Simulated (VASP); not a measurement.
# AlPH in VASP: notebook, part 2 of 2

VASP 6.6.1.

## Step 4: Single point, PBE+D3(BJ), collinear spin

File INCAR:

```
PREC = Accurate
ENCUT = 400
EDIFF = 1E-6
ISMEAR = 0
SIGMA = 0.05
LREAL = F
LASPH = T
NELM = 200
ALGO = Normal
ISIF = 2
LWAVE = F
LCHARG = F
ISPIN = 2
MAGMOM = 0 0 1
LORBIT = 11
LDIPOL = T
IDIPOL = 3
DIPOL = 0.5 0.5 0.276
GGA = PE
IVDW = 12
NBANDS = 16
GGA_COMPAT = F
NELMDL = -8
```

File KPOINTS:

```
regular mesh
0
Gamma
  9 9 1
```

File POSCAR:

```
AlPH
1.0
    3.9263056458      0.0000000000      0.0000000000
   -1.9631528229      3.4002804323      0.0000000000
    0.0000000000      0.0000000000     17.0087508995
Al P H
1 1 1
Direct
    0.3333333333      0.6666666667      0.2356875542
    0.6666666667      0.3333333333      0.2351730602
    0.4444444444      0.5555555556      0.3573896129
```

Potentials or basis: VASP PAW PBE potentials, release 64 (Al, P, H).

Launch:

```bash
cat potpaw_PBE.64/Al/POTCAR potpaw_PBE.64/P/POTCAR potpaw_PBE.64/H/POTCAR > POTCAR
mpirun -np 1 vasp_std > vasp.out
```

OUTCAR:

```text
PREC = Accurate
   ENCUT = 400
   EDIFF = 1E-6
   ISMEAR = 0
   LREAL = F
   LASPH = T
   NELM = 200
   ISIF = 2
   ISPIN = 2
   LORBIT = 11
   GGA = PE
   IVDW = 12
   NELMDL = -8
 IVDW          = 12

 ion  position               nearest neighbor table
   1  0.333  0.667  0.236-   2 2.27   2 2.27   2 2.27
   2  0.667  0.333  0.235-   1 2.27   1 2.27   1 2.27
   3  0.444  0.556  0.357-

  LATTYP: Found a hexagonal cell.
 ALAT       =     3.9263056458
 C/A-ratio  =     4.3319986863

  Lattice vectors:

 A1 = (   3.9263056458,   0.0000000000,   0.0000000000)
 A2 = (  -1.9631528229,   3.4002804323,   0.0000000000)
 A3 = (   0.0000000000,   0.0000000000,  17.0087508995)

Analysis of symmetry for initial positions (statically):
=====================================================================
 Subroutine PRICEL returns:
 Original cell was already a primitive cell.

 Routine SETGRP: Setting up the symmetry group for a
 hexagonal supercell.

 Subroutine GETGRP returns: Found  2 space group operations
 (whereof  2 operations were pure point group operations)
 out of a pool of 24 trial point group operations.

The static configuration has the point symmetry C_1h.

Analysis of symmetry for dynamics (positions and initial velocities):
=====================================================================
 Subroutine PRICEL returns:
 Original cell was already a primitive cell.

 Routine SETGRP: Setting up the symmetry group for a
 hexagonal supercell.

 Subroutine GETGRP returns: Found  2 space group operations
 (whereof  2 operations were pure point group operations)
 out of a pool of 24 trial point group operations.

The dynamic configuration has the point symmetry C_1h.

Analysis of structural, dynamic, and magnetic symmetry:
=====================================================================
 Subroutine PRICEL returns:
 Original cell was already a primitive cell.

[... 168 lines left out ...]
 spin component 1

 k-point     1 :       0.0000    0.0000    0.0000
  band No.  band energies     occupation
      1     -14.6906      1.00000
      2      -7.1622      1.00000
      3      -4.9655      1.00000
      4      -4.9360      1.00000
      5      -3.8834      1.00000
      6      -0.9112      0.00000
[... 433 lines left out ...]
      3      -7.0687      1.00000
      4      -5.3180      1.00000
      5      -4.1001      1.00000
      6       0.0717      0.00000
[... 8 lines left out ...]
     15       5.9628      0.00000
     16       6.2891      0.00000

 [... further k-points ...]

 spin component 2

 k-point     1 :       0.0000    0.0000    0.0000
  band No.  band energies     occupation
      1     -14.4574      1.00000
      2      -6.3003      1.00000
      3      -4.8117      1.00000
      4      -4.7874      1.00000
      5      -2.6652      0.00000
      6      -0.4074      0.00000
[... 433 lines left out ...]
      3      -6.9441      1.00000
      4      -4.2323      1.00000
      5      -3.0474      0.00000
      6       0.4910      0.00000
[... 8 lines left out ...]
     15       6.2391      0.00000
     16       6.5418      0.00000

 [... further k-points ...]

------------------------ aborting loop because EDIFF is reached ----------------------------------------

 vacuum level on the upper side and lower side of the slab       (xc-potential included)         0.537        -0.551

 Edisp (eV)   -0.32498

 E8    (eV) :    -0.1331

  FORCE on cell =-STRESS in cart. coord.  units (eV):
  Direction    XX          YY          ZZ          XY          YZ          ZX
  --------------------------------------------------------------------------------------
  -------------------------------------------------------------------------------------
  Total       0.64771     0.73114    -1.95187     0.07225     0.24543    -0.42511
  in kB       4.57006     5.15867   -13.77179     0.50975     1.73171    -2.99941
  external pressure =       -1.35 kB  Pullay stress =        0.00 kB

 VOLUME and BASIS-vectors are now :
 -----------------------------------------------------------------------------
  energy-cutoff  :      400.00
  volume of cell :      227.08
      direct lattice vectors                 reciprocal lattice vectors
     3.926305646  0.000000000  0.000000000     0.254692347  0.147046695  0.000000000
    -1.963152823  3.400280432  0.000000000     0.000000000  0.294093390  0.000000000
     0.000000000  0.000000000 17.008750900     0.000000000  0.000000000  0.058793265

 POSITION                                       TOTAL-FORCE (eV/Angst)
 -----------------------------------------------------------------------------------
     -0.00000      2.26685      4.00875         0.312250     -0.180278      1.220248
      1.96315      1.13343      4.00000        -0.106789      0.061654     -0.299923
      0.65438      1.88904      6.07875        -0.205461      0.118623     -0.920326
 -----------------------------------------------------------------------------------
    total drift:                               -0.000027      0.000016      0.000251

  FREE ENERGIE OF THE ION-ELECTRON SYSTEM (eV)
  ---------------------------------------------------
  free  energy   TOTEN  =       -11.1729351882 eV

  energy  without entropy=      -11.1719172001  energy(sigma->0) =      -11.17242619

 vacuum level on the upper side and lower side of the slab         2.483         1.356

 total charge

# of ion       s       p       d       tot
------------------------------------------
    1        0.402   0.380   0.000   0.783
    2        1.022   1.565   0.000   2.587
    3        0.409   0.002   0.000   0.412
--------------------------------------------------
tot          1.833   1.948   0.000   3.781

 magnetization (x)

# of ion       s       p       d       tot
------------------------------------------
    1       -0.004  -0.001   0.000  -0.005
    2        0.017   0.152   0.000   0.169
    3        0.231   0.000   0.000   0.231
--------------------------------------------------
tot          0.244   0.151   0.000   0.395
```

It took 7.9 min on 1 thread of Intel Xeon 8259CL, shared host; peak memory 0.41 GiB.

Results:

```
Free energy                                           : -11.1729 eV
Largest force                                         : 1.272 eV/Å
Band gap on the k mesh                                : zero (filled and empty bands overlap)
Net moment                                            : 0.96 μB per cell
Site moments                                          : Al -0.01; P +0.17; H +0.23 μB
Valence electrons inside the program's atomic spheres : Al 0.78; P 2.59; H 0.41
Dispersion energy per atom                            : -0.108 eV
```

Forces on the atoms (eV/Å):
```
Al   0.312 -0.180  1.220
P   -0.107  0.062 -0.300
H   -0.205  0.119 -0.920
```

## Step 5: Single point, PBE+D3(BJ), collinear spin

File INCAR:

```
SYSTEM = AlPH
PREC = Accurate ; ENCUT = 400
EDIFF = 1E-6 ; ISMEAR = 0
SIGMA = 0.05 ; LREAL = .FALSE.
LASPH = .TRUE. ; NELM = 200
ALGO = Normal ; ISIF = 2
LWAVE = .FALSE. ; LCHARG = .FALSE.
ISPIN = 2 ; MAGMOM = 0 0 1
LORBIT = 11 ; LDIPOL = .TRUE.
IDIPOL = 3 ; DIPOL = 0.5 0.5 0.300
GGA = PE ; IVDW = 12
NBANDS = 16 ; GGA_COMPAT = .FALSE.
NELMDL = -8
```

File KPOINTS:

```
regular mesh
0
G
  9 9 1
  0 0 0
```

POSCAR: that of step 4 with these lines changed.

```diff
@@ -10,2 +10,2 @@
     0.6666666667      0.3333333333      0.2351730602
-    0.4444444444      0.5555555556      0.3573896129
+    0.4444444444      0.5555555556      0.4279415310
```

Potentials or basis: VASP PAW PBE potentials, release 64 (Al, P, H).

Launch:

```bash
cat potpaw_PBE.64/Al/POTCAR potpaw_PBE.64/P/POTCAR potpaw_PBE.64/H/POTCAR > POTCAR
mpirun -np 1 vasp_std > vasp.out
```

OUTCAR:

```text
SYSTEM = AlPH
   PREC = Accurate
   ENCUT = 400
   EDIFF = 1E-6
   ISMEAR = 0
   LREAL = .FALSE.
   LASPH = .TRUE.
   NELM = 200
   ISIF = 2
   ISPIN = 2
   LORBIT = 11
   GGA = PE
   IVDW = 12
   NELMDL = -8
 IVDW          = 12

 ion  position               nearest neighbor table
   1  0.333  0.667  0.236-   2 2.27   2 2.27   2 2.27
   2  0.667  0.333  0.235-   1 2.27   1 2.27   1 2.27
   3  0.444  0.556  0.428-

  LATTYP: Found a hexagonal cell.
 ALAT       =     3.9263056458
 C/A-ratio  =     4.3319986863

  Lattice vectors:

 A1 = (   3.9263056458,   0.0000000000,   0.0000000000)
 A2 = (  -1.9631528229,   3.4002804323,   0.0000000000)
 A3 = (   0.0000000000,   0.0000000000,  17.0087508995)

Analysis of symmetry for initial positions (statically):
=====================================================================
 Subroutine PRICEL returns:
 Original cell was already a primitive cell.

 Routine SETGRP: Setting up the symmetry group for a
[... 1116 lines left out ...]

 vacuum level on the upper side and lower side of the slab       (xc-potential included)        -0.137        -0.164

 Edisp (eV)   -0.29180

 E8    (eV) :    -0.1216

  FORCE on cell =-STRESS in cart. coord.  units (eV):
  Direction    XX          YY          ZZ          XY          YZ          ZX
  --------------------------------------------------------------------------------------
  -------------------------------------------------------------------------------------
  Total      -0.06980    -0.07800    -0.25474    -0.00710     0.02272    -0.03936
  in kB      -0.49248    -0.55035    -1.79734    -0.05012     0.16033    -0.27769
  external pressure =       -0.95 kB  Pullay stress =        0.00 kB

 VOLUME and BASIS-vectors are now :
 -----------------------------------------------------------------------------
  energy-cutoff  :      400.00
  volume of cell :      227.08
      direct lattice vectors                 reciprocal lattice vectors
     3.926305646  0.000000000  0.000000000     0.254692347  0.147046695  0.000000000
    -1.963152823  3.400280432  0.000000000     0.000000000  0.294093390  0.000000000
     0.000000000  0.000000000 17.008750900     0.000000000  0.000000000  0.058793265

 POSITION                                       TOTAL-FORCE (eV/Angst)
 -----------------------------------------------------------------------------------
     -0.00000      2.26685      4.00875         0.003616     -0.002088      0.063216
      1.96315      1.13343      4.00000         0.008510     -0.004913     -0.001400
      0.65438      1.88904      7.27875        -0.012126      0.007001     -0.061816
 -----------------------------------------------------------------------------------
    total drift:                               -0.000024      0.000014      0.000106

  FREE ENERGIE OF THE ION-ELECTRON SYSTEM (eV)
  ---------------------------------------------------
  free  energy   TOTEN  =       -10.7550224867 eV

  energy  without entropy=      -10.7550224867  energy(sigma->0) =      -10.75502249

 vacuum level on the upper side and lower side of the slab         1.828         1.792

 total charge

# of ion       s       p       d       tot
------------------------------------------
    1        0.414   0.374   0.000   0.788
    2        1.005   1.596   0.000   2.601
    3        0.380   0.000   0.000   0.380
--------------------------------------------------
tot          1.798   1.971   0.000   3.769

 magnetization (x)

# of ion       s       p       d       tot
------------------------------------------
    1       -0.000  -0.001   0.000  -0.001
    2        0.001   0.015   0.000   0.017
    3        0.376   0.000   0.000   0.376
--------------------------------------------------
tot          0.377   0.014   0.000   0.392
```

Run time: 7.1 min. Hardware: 1 thread of Intel Xeon 8259CL, shared host; peak memory 0.4 GiB.

What came out:

```
Free energy                                           : -10.7550 eV
Largest force                                         : 0.063 eV/Å
Band gap on the k mesh                                : 2.00 eV (least direct gap 2.46 eV)
Net moment                                            : 1.00 μB per cell
Site moments                                          : Al -0.00; P +0.02; H +0.38 μB
Valence electrons inside the program's atomic spheres : Al 0.79; P 2.60; H 0.38
Dispersion energy per atom                            : -0.097 eV
```

Forces in eV/Å, atoms in the order of the input:
```
Al   0.004 -0.002  0.063
P    0.009 -0.005 -0.001
H   -0.012  0.007 -0.062
```

## Step 6: Single point, PBE+D3(BJ), collinear spin

File INCAR:

```
PREC = Accurate
ENCUT = 400
EDIFF = 1E-6
ISMEAR = 0
SIGMA = 0.05
LREAL = False
LASPH = True
NELM = 200
ALGO = Normal
ISIF = 2
LWAVE = False
LCHARG = False
ISPIN = 2
MAGMOM = 0 0 1
LORBIT = 11
LDIPOL = True
IDIPOL = 3
DIPOL = 0.5 0.5 0.239
GGA = PE
IVDW = 12
NBANDS = 16
GGA_COMPAT = False
NELMDL = -8
```

File KPOINTS:

```
regular mesh
0
Gamma
  9 9 1
```

POSCAR: that of step 5 with these lines changed.

```diff
@@ -10,2 +10,2 @@
     0.6666666667      0.3333333333      0.2351730602
-    0.4444444444      0.5555555556      0.4279415310
+    0.8888888889      0.1111111111      0.2468582746
```

Potentials or basis: VASP PAW PBE potentials, release 64 (Al, P, H).

Launch:

```bash
cat potpaw_PBE.64/Al/POTCAR potpaw_PBE.64/P/POTCAR potpaw_PBE.64/H/POTCAR > POTCAR
mpirun -np 1 vasp_std > vasp.out
```

Wall time 6.3 min (1 thread of Intel Xeon 8259CL, shared host); peak memory 0.4 GiB.

Results (log left out):

```yaml
Free_energy: -10.9547 eV
Largest_force: 1.203 eV/Å
Net_moment: 0.36 μB per cell
Site_moments: Al +0.05; P +0.04; H +0.04 μB
Valence_electrons_inside_the_program's_atomic_spheres: Al 0.81; P 2.58; H 0.56
Dispersion_energy_per_atom: -0.106 eV
```

Forces on the atoms (eV/Å):
```
Al  -0.732  0.422 -0.095
P   -0.288  0.166 -0.150
H    1.020 -0.589  0.245
```

Levels at points of the mesh, in eV from the Fermi level:
Spin up:
| k point | band 3 | band 4 | band 5 | band 6 | band 7 | band 8 |
| --- | --- | --- | --- | --- | --- | --- |
| (0.00, 0.00, 0.00) | -3.49 | -2.62 | -0.29 | 1.06 | 2.35 | 2.99 |
Spin down:
```tsv
k point	band 1	band 2	band 3	band 4	band 5	band 6	band 7	band 8
(0.00, 0.00, 0.00)	-13.17	-4.57	-3.39	-2.47	0.08	1.17	2.58	3.04
```

## Step 7: Overview

```tsv
cell	gap on the mesh (eV)	moment (μB)	largest force (eV/Å)
as given, atomic positions A	2.01	1.00	0.06
as given, atomic positions B	none	0.00	4.71
as given, atomic positions C	none	0.96	1.27
as given, atomic positions D	2.00	1.00	0.06
as given, atomic positions E	none	0.36	1.20
```

Alike in all rows: task single point; level PBE+D3(BJ); potentials or basis VASP PAW PBE potentials, release 64 (Al, P, H); spin collinear; k mesh 9 × 9 × 1; cutoff (eV) 400; smearing gaussian 0.05 eV.

Absolute energies hang on the potentials; compare differences alone.
